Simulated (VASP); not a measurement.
# RbGe2 (I4_1/amd) in VASP: relaxation of cell and atoms with PBE

Aim: the relaxation of cell and atoms of RbGe2 with PBE.

Everything below comes from runs of VASP 6.6.1. Logs are shortened: lines on timing, memory, paths and dates and some standing lists are left out, and cuts for length are marked.

**1. The cell of the first run**

The structure is tetragonal, space group I4_1/amd (No. 141). The conventional cell has a = 4.466 Å, b = 4.466 Å, c = 15.529 Å, α = 90.00°, β = 90.00°, γ = 90.00°. Rb (site symmetry -4m2) has 12 Ge at 3.41 to 3.42 Å and 8 Rb at 4.47 to 4.48 Å within 4.5 Å. Ge (site symmetry 2mm) has 3 Ge at 2.58 to 2.59 Å and 6 Rb at 3.41 to 3.42 Å within 3.5 Å.

**2. Relaxation of cell and atoms, PBE**

Contents of INCAR:

```
SYSTEM = RbGe2
  ALGO = Normal
  EDIFF = 1E-6
  EDIFFG = -0.04
  ENCUT = 600
  GGA = PE
  IBRION = 2
  ISIF = 3
  ISMEAR = 0
  LASPH = .TRUE.
  LCHARG = .FALSE.
  LREAL = .FALSE.
  LWAVE = .FALSE.
  NELM = 80
  NSW = 90
  PREC = Accurate
  SIGMA = 0.1
```

Contents of KPOINTS:

```
k-points
0
G
  6 6 6
  0 0 0
```

Contents of POSCAR:

```
RbGe2
1.0
   -2.2331414119      2.2331414119      7.7645774832
    2.2331414119     -2.2331414119      7.7645774832
    2.2331414119      2.2331414119     -7.7645774832
Rb Ge
2 4
Direct
    0.0000000000      0.0000000000      0.0000000000
    0.7500000000      0.2500000000      0.5000000000
    0.4165000000      0.4165000000      0.0000000000
    0.1665000000      0.6665000000      0.5000000000
    0.3335000000      0.8335000000      0.5000000000
    0.5835000000      0.5835000000      0.0000000000
```

Potentials or basis: VASP PAW PBE potentials, release 64 (Rb_sv, Ge_d).

Started as:

```bash
$ cat potpaw_PBE.64/Rb_sv/POTCAR potpaw_PBE.64/Ge_d/POTCAR > POTCAR
$ mpirun -np 1 vasp_std > vasp.out
```

OUTCAR:

```text
SYSTEM = RbGe2
   EDIFF = 1E-6
   EDIFFG = -0.04
   ENCUT = 600
   GGA = PE
   IBRION = 2
   ISIF = 3
   ISMEAR = 0
   LASPH = .TRUE.
   LREAL = .FALSE.
   NELM = 80
   NSW = 90
   PREC = Accurate

 ion  position               nearest neighbor table
   1  0.000  0.000  0.000-   6 3.41   3 3.41   6 3.41   3 3.41   6 3.41   3 3.41   3 3.41   6 3.41
                             5 3.42   4 3.42   5 3.42   4 3.42   2 4.48   2 4.48   2 4.48   2 4.48
   2  0.750  0.250  0.500-   5 3.41   4 3.41   5 3.41   4 3.41   5 3.41   4 3.41   4 3.41   5 3.41
                             6 3.42   3 3.42   3 3.42   6 3.42   1 4.48   1 4.48   1 4.48   1 4.48
   3  0.416  0.416  0.000-   5 2.58   5 2.58   6 2.59   1 3.41   1 3.41   1 3.41   1 3.41   2 3.42
                             2 3.42
   4  0.166  0.666  0.500-   6 2.58   6 2.58   5 2.59   2 3.41   2 3.41   2 3.41   2 3.41   1 3.42
                             1 3.42
   5  0.334  0.834  0.500-   3 2.58   3 2.58   4 2.59   2 3.41   2 3.41   2 3.41   2 3.41   1 3.42
                             1 3.42
   6  0.584  0.584  0.000-   4 2.58   4 2.58   3 2.59   1 3.41   1 3.41   1 3.41   1 3.41   2 3.42
                             2 3.42

  LATTYP: Found a body centered tetragonal cell.
 ALAT       =     4.4662828238
 C/A-ratio  =     3.4769752788

  Lattice vectors:

 A1 = (  -2.2331414119,   2.2331414119,   7.7645774832)
 A2 = (   2.2331414119,  -2.2331414119,   7.7645774832)
 A3 = (   2.2331414119,   2.2331414119,  -7.7645774832)

Analysis of symmetry for initial positions (statically):
=====================================================================
 Subroutine PRICEL returns:
 Original cell was already a primitive cell.

 Routine SETGRP: Setting up the symmetry group for a
 body centered tetragonal supercell.

 Subroutine GETGRP returns: Found 16 space group operations
 (whereof  8 operations were pure point group operations)
 out of a pool of 16 trial point group operations.

The static configuration has the point symmetry D_2d.
 The point group associated with its full space group is D_4h.

Analysis of symmetry for dynamics (positions and initial velocities):
=====================================================================
 Subroutine PRICEL returns:
 Original cell was already a primitive cell.

 Routine SETGRP: Setting up the symmetry group for a
 body centered tetragonal supercell.

 Subroutine GETGRP returns: Found 16 space group operations
 (whereof  8 operations were pure point group operations)
 out of a pool of 16 trial point group operations.

The dynamic configuration has the point symmetry D_2d.
 The point group associated with its full space group is D_4h.

 Subroutine INISYM returns: Found 16 space group operations
 (whereof  8 operations are pure point group operations),
 and found     1 'primitive' translations

----------------------------------------------------------------------------------------

                                     Primitive cell

  volume of cell :     154.8853

  direct lattice vectors                    reciprocal lattice vectors
    -2.233141412  2.233141412  7.764577483     0.000000000  0.223899838  0.064395004
     2.233141412 -2.233141412  7.764577483     0.223899838  0.000000000  0.064395004
     2.233141412  2.233141412 -7.764577483     0.223899838  0.223899838  0.000000000

  length of vectors
     8.382273237  8.382273237  8.382273237     0.232976080  0.232976080  0.316642187

  position of ions in fractional coordinates (direct lattice)
     0.000000000  0.000000000  0.000000000
     0.750000000  0.250000000  0.500000000
     0.416500000  0.416500000  0.000000000
     0.166500000  0.666500000  0.500000000
     0.333500000  0.833500000  0.500000000
     0.583500000  0.583500000  0.000000000

  ion indices of the primitive-cell ions
   primitive index   ion index
                 1           1
                 2           2
                 3           3
                 4           4
                 5           5
                 6           6

----------------------------------------------------------------------------------------

 KPOINTS: k-points

Automatic generation of k-mesh.
 Grid dimensions read from file:
 generate k-points for:    6    6    6

 Generating k-lattice:

  Cartesian coordinates                     Fractional coordinates (reciprocal lattice)
     0.000000000  0.037316640  0.010732501     0.166666667  0.000000000 -0.000000000
     0.037316640  0.000000000  0.010732501     0.000000000  0.166666667 -0.000000000
     0.037316640  0.037316640  0.000000000     0.000000000  0.000000000  0.166666667

  Length of vectors
     0.038829347  0.038829347  0.052773698

  Shift w.r.t. Gamma in fractional coordinates (k-lattice)
     0.000000000  0.000000000  0.000000000

 Subroutine IBZKPT returns following result:
 ===========================================

 Found     30 irreducible k-points:

 Following reciprocal coordinates:
            Coordinates               Weight
  0.000000  0.000000  0.000000      1.000000
  0.166667  0.000000  0.000000      8.000000
  0.333333 -0.000000  0.000000      8.000000
  0.500000 -0.000000  0.000000      4.000000
  0.166667  0.166667  0.000000      8.000000
  0.333333  0.166667  0.000000     16.000000
[... 16 lines left out ...]
 -0.333333 -0.333333  0.166667      8.000000
 -0.166667 -0.333333  0.166667      8.000000
 [... further k-points ...]
   k-points           NKPTS =     30   k-points in BZ     NKDIM =     30   number of bands    NBANDS=     44
   number of dos      NEDOS =    301   number of ions     NIONS =      6
   total plane-waves  NPLWV = 343000
   dimension x,y,z NGX =    70 NGY =   70 NGZ =   70
   dimension x,y,z NGXF=   140 NGYF=  140 NGZF=  140
   ions per type =               2   4
   NGX,Y,Z   is equivalent  to a cutoff of  13.88, 13.88, 13.88 a.u.
   NGXF,Y,Z  is equivalent  to a cutoff of  27.77, 27.77, 27.77 a.u.
 SYSTEM =  RbGe2
   PREC   = accura    normal or accurate (medium, high low for compatibility)
   ISTART =      0    job   : 0-new  1-cont  2-samecut
   ICHARG =      2    charge: 1-file 2-atom 10-const
   ISPIN  =      1    spin polarized calculation?
   LNONCOLLINEAR =      F non collinear calculations
   LSORBIT =      F    spin-orbit coupling
   LASPH  =      T    aspherical Exc in radial PAW
   ENCUT  =  600.0 eV  44.10 Ry    6.64 a.u.  16.74 16.74 16.74*2*pi/ulx,y,z
   NELM   =     80;   NELMIN=  2; NELMDL= -5     # of ELM steps
   EDIFF  = 0.1E-05   stopping-criterion for ELM
   LREAL  =      F    real-space projection
   EDIFFG = -.4E-01   stopping-criterion for IOM
   NSW    =     90    number of steps for IOM
   IBRION =      2    ionic relax: 0-MD 1-quasi-New 2-CG
   NFREE  =      1    steps in history (QN), initial steepest desc. (CG)
   ISIF   =      3    stress and relaxation
   ISYM   =      2    0-nonsym 1-usesym 2-fastsym
   POTIM  = 0.5000    time-step for ionic-motion
   TEBEG  =    0.0;   TEEND  =   0.0 temperature during run
   PSTRESS=    0.0 pullay stress
   NELECT =      74.0000    total number of electrons
   NUPDOWN=      -1.0000    fix difference up-down
   EMIN   =  10.00;   EMAX   =-10.00  energy-range for DOS
   EFERMI =   0.00;   METHOD = LEGACY
   ISMEAR =     0;   SIGMA  =   0.10  broadening in eV -4-tet -1-fermi 0-gaus
   EFERMI_NEDOS =   21; number of points for ismear=-14 and -15
   IALGO  =     38    algorithm
   IMIX   =      4    mixing-type and parameters
     AMIX     =   0.40;   BMIX     =  1.00
     AMIX_MAG =   1.60;   BMIX_MAG =  1.00
  volume/ion in A,a.u.               =      25.81       174.20
  Fermi-wavevector in a.u.,A,eV,Ry     =   1.279819  2.418508 22.285491  1.637937
  Thomas-Fermi vector in A             =   2.412283
   LORBIT       =      0    0 simple, 1 ext, 2 COOP (PROOUT), +10 PAW based schemes
   GGA     = PE    functional components
   LHFCALC =     F    Hartree Fock is set to
   AEXX    =    0.0000 exact exchange contribution
   IVDW    =     0    specifies the selected vdW correction
   LEPSILON=     F    determine dielectric tensor
   LRPA    =     F    only Hartree local field effects (RPA)
 conjugate gradient relaxation of ions
 non-spin polarized calculation
 Gauss-broadening in eV      SIGMA  =   0.10
  energy-cutoff  :      600.00
  volume of cell :      154.89
 maximum number of plane-waves:      5204
 NGX is ok and might be reduce to    70

--------------------------------------- Ionic step        1  -------------------------------------------

 number of electron      74.0000009 magnetization

 Free energy of the ion-electron system (eV)
  ---------------------------------------------------
  ext. energy  EPLUGINS =         0.00000000
  ---------------------------------------------------
  free energy    TOTEN  =       -18.80500267 eV

  energy without entropy =      -18.78924317  energy(sigma->0) =      -18.79712292

------------------------ aborting loop because EDIFF is reached ----------------------------------------

  FORCE on cell =-STRESS in cart. coord.  units (eV):
  Direction    XX          YY          ZZ          XY          YZ          ZX
  --------------------------------------------------------------------------------------
  -------------------------------------------------------------------------------------
  Total        7.0402276      7.0402276      3.4138285      0.0000000      0.0000000      0.0000000
  in kB       72.8260929     72.8260929     35.3136016      0.0000000      0.0000000      0.0000000
  external PRESSURE =      60.3219291 kB  Pullay stress =       0.0000000 kB
[... 305 lines left out ...]
  energy  without entropy=      -19.4409769789  energy(sigma->0) =      -19.45000441

--------------------------------------- Ionic step        9  -------------------------------------------

 number of electron      73.9999996 magnetization

 Free energy of the ion-electron system (eV)
  ---------------------------------------------------
  ext. energy  EPLUGINS =         0.00000000
  ---------------------------------------------------
  free energy    TOTEN  =       -19.45926768 eV

  energy without entropy =      -19.44105931  energy(sigma->0) =      -19.45016349

 E-fermi :   2.3313     XC(G=0):  -8.6947

 val. band max:        2.3084602305   @ k =  -0.3333   0.5000   0.1667
 cond. band min:       2.3453068566   @ k =  -0.3333  -0.3333   0.1667
 fundamental gap:      0.0368466261
 Fermi energy:         2.3313300344

 k-point     1 :       0.0000    0.0000    0.0000
  band No.  band energies     occupation
      1     -24.4898      2.00000
      2     -24.4755      2.00000
      3     -22.0127      2.00000
      4     -22.0009      2.00000
      5     -21.9664      2.00000
      6     -21.9664      2.00000
[... 1117 lines left out ...]
     43       6.1932      0.00000
     44       6.7438      0.00000

 [... further k-points ...]

------------------------ aborting loop because EDIFF is reached ----------------------------------------

  FORCE on cell =-STRESS in cart. coord.  units (eV):
  Direction    XX          YY          ZZ          XY          YZ          ZX
  --------------------------------------------------------------------------------------
  -------------------------------------------------------------------------------------
  Total       -0.0895863     -0.0895863     -0.1546999      0.0000000     -0.0000000      0.0000000
  in kB       -0.7722632     -0.7722632     -1.3335634      0.0000000     -0.0000000      0.0000000
  external PRESSURE =      -0.9593633 kB  Pullay stress =       0.0000000 kB
[... 21 lines left out ...]
  FREE ENERGIE OF THE ION-ELECTRON SYSTEM (eV)
  ---------------------------------------------------
  free  energy   TOTEN  =       -19.4592676768 eV

  energy  without entropy=      -19.4410593114  energy(sigma->0) =      -19.45016349

 reached required accuracy - stopping structural energy minimisation
```

It took 44 min on 1 thread of Intel Xeon 6975P-C (Granite Rapids), shared host; peak memory 0.89 GiB.

What came out:

* Free energy: -19.4593 eV
* Relaxed volume: 30.98 Å³/atom
* Relaxed cell: a = 8.318 Å, b = 8.318 Å, c = 8.318 Å, α = 145.27°, β = 145.27°, γ = 49.93°
* Space group after relaxing (to 0.1 Å): I4_1/amd (No. 141)
* Energy gained by relaxing: 109.0 meV/atom
* Ionic steps: 9
* Pressure after relaxing: -0.1 GPa
* Largest force after relaxing: 0.019 eV/Å
* Band gap on the k mesh: zero (bands 37 and 38 overlap by 0.79 eV)

Forces in eV/Å, atoms in the order of the input:
```
Rb   0.000  0.000  0.000
Rb   0.000  0.000  0.000
Ge   0.000  0.000 -0.019
Ge   0.000  0.000 -0.019
Ge   0.000  0.000  0.019
Ge   0.000  0.000  0.019
```

Step by step:
```
step  energy change (eV)  largest force (eV/Å)  pressure (GPa)  volume (Å³)
   1              0.0000                0.0098            6.03       154.89
   2             -0.5081                0.0224            0.73       177.66
   3             -0.5349                0.0062           -0.49       186.31
   4             -0.5353                0.0079           -0.42       185.58
   5             -0.5946                0.0023           -0.31       185.32
   6             -0.6505                0.0953            0.08       184.55
   7             -0.6509                0.1178            0.14       184.43
   8             -0.6540                0.0422           -0.04       185.51
   9             -0.6543                0.0191           -0.10       185.86
```

Final structure:
```
CELL_PARAMETERS angstrom
-2.48233 2.48233 7.54064
2.48233 -2.48233 7.54064
2.48233 2.48233 -7.54064
ATOMIC_POSITIONS crystal
Rb 0.00000 0.00000 0.00000
Rb 0.75000 0.25000 0.50000
Ge 0.41562 0.41562 0.00000
Ge 0.16562 0.66562 0.50000
Ge 0.33438 0.83438 0.50000
Ge 0.58438 0.58438 0.00000
```

Levels at points of the mesh, in eV from the Fermi level:
```csv
k point,band 33,band 34,band 35,band 36,band 37,band 38,band 39,band 40,band 41,band 42
"(0.00, 0.00, 0.00)",-2.07,-2.07,-1.10,-0.76,-0.76,-0.60,2.09,2.55,2.55,2.58
"(0.50, 0.00, 0.00)",-2.21,-2.11,-2.10,-0.75,-0.05,0.57,0.66,1.84,3.42,3.88
"(0.50, 0.50, 0.00)",-2.38,-2.38,-0.71,-0.71,-0.57,-0.57,1.76,1.76,3.89,3.89
"(0.50, 0.50, 0.50)",-2.11,-2.11,-0.74,-0.74,-0.48,-0.48,1.50,1.50,3.03,3.03
```

Caveat: the volume moved by over 15 % at a fixed basis, so the end points are rough.

The gap in the log of VASP goes by the Fermi energy; the results here count the filled bands.